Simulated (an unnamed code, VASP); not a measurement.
## Two plane-wave programs on SrTi2O5

The input INCAR:

```
PREC = Accurate
ENCUT = 520
EDIFF = 1E-6
ISMEAR = 0
SIGMA = 0.03
LREAL = F
LASPH = T
NELM = 100
ALGO = Normal
ISIF = 2
LWAVE = F
LCHARG = F
LDIPOL = T
IDIPOL = 3
DIPOL = 0.5 0.5 0.500
GGA = PE
IBRION = 2
NSW = 80
EDIFFG = -0.01
```

Contents of KPOINTS:

```
Automatic mesh
0
Gamma
  8 8 1
```

The input POSCAR:

```
SrTi2O5
1.0
    3.9365171079      0.0000000000      0.0000000000
    0.0000000000      3.9365171079      0.0000000000
    0.0000000000      0.0000000000     17.9365171079
Ti O Sr
2 5 1
Direct
    0.5000000000      0.5000000000      0.3902652872
    0.5000000000      0.5000000000      0.6097347128
    0.0000000000      0.5000000000      0.3902652872
    0.5000000000      0.0000000000      0.3902652872
    0.5000000000      0.5000000000      0.5000000000
    0.0000000000      0.5000000000      0.6097347128
    0.5000000000      0.0000000000      0.6097347128
    0.0000000000      0.0000000000      0.5000000000
```

Input for the unnamed code:

```yaml
crystal:
  lattice:
    - [3.9365171079, 0.0, 0.0]
    - [0.0, 3.9365171079, 0.0]
    - [0.0, 0.0, 17.9365171079]
  atoms:
    - { symbol: Ti, position: [0.5, 0.5, 0.3902652872] }
    - { symbol: O, position: [0.0, 0.5, 0.3902652872] }
    - { symbol: O, position: [0.5, 0.0, 0.3902652872] }
    - { symbol: Sr, position: [0.0, 0.0, 0.5] }
    - { symbol: O, position: [0.5, 0.5, 0.5] }
    - { symbol: Ti, position: [0.5, 0.5, 0.6097347128] }
    - { symbol: O, position: [0.0, 0.5, 0.6097347128] }
    - { symbol: O, position: [0.5, 0.0, 0.6097347128] }
basis:
  ecutwfc: 420
kpoints:
  mp_grid: { grid: [8, 8, 1] }
hamiltonian:
  xc: pbe
  pseudopotentials: { kind: paw, paw: { folder: soft_1 } }
scf:
  occupations: { method: gaussian, width: 0.03 }
  n_extra_bands: 8
  max_iter: 160
output:
  forces: true
  eigenvalues: true
  write_density: true
  write_potential: true
  elf: true
  volumetric_format: npy
relax:
  adjacent_minimum: "off"
  f_tol: 0.01
  max_steps: 60
efield:
  axis: 3
  dipole_correction: true
```

Alike in both runs: task relaxation of the atoms; functional PBE; k mesh 8 × 8 × 1; occupations gaussian, width 0.03 eV; no spin polarisation.

|  | VASP | unnamed code |
| --- | --- | --- |
| version | VASP 6.6.1 | unnamed code |
| potentials or method | VASP PAW PBE potentials, release 64 (Ti_sv, O, Sr_sv), cutoff 520 eV | scalar-relativistic, plane waves, PAW |
| valence electrons in the cell | 64 | 64 |

```tsv
	VASP	unnamed code	unnamed code less VASP
gap on the k mesh at the Fermi level, each at its own relaxed structure (eV)	1.09	1.13	+0.042
```

The unnamed code's warnings: xc potential rough in thin density.

How long it took:

|  | unnamed code | VASP |
| --- | --- | --- |
| wall time | 13 s | not given |
| run on | 4 threads | 1 core |
| processor | Intel Xeon 6975P-C (Granite Rapids) | AMD EPYC 7571 |
| launch command | `dft run input.yaml --threads 4 --pin off --max-ram 10240MiB --backend cpu --events-out ev --progress --plain --runs-dir out` | `mpirun -np 1 vasp_std > vasp.out` |

Each run was timed once on a shared host, so it is rough. The unnamed code's time covers its whole relaxation, of 5 steps. The unnamed code was a development build.
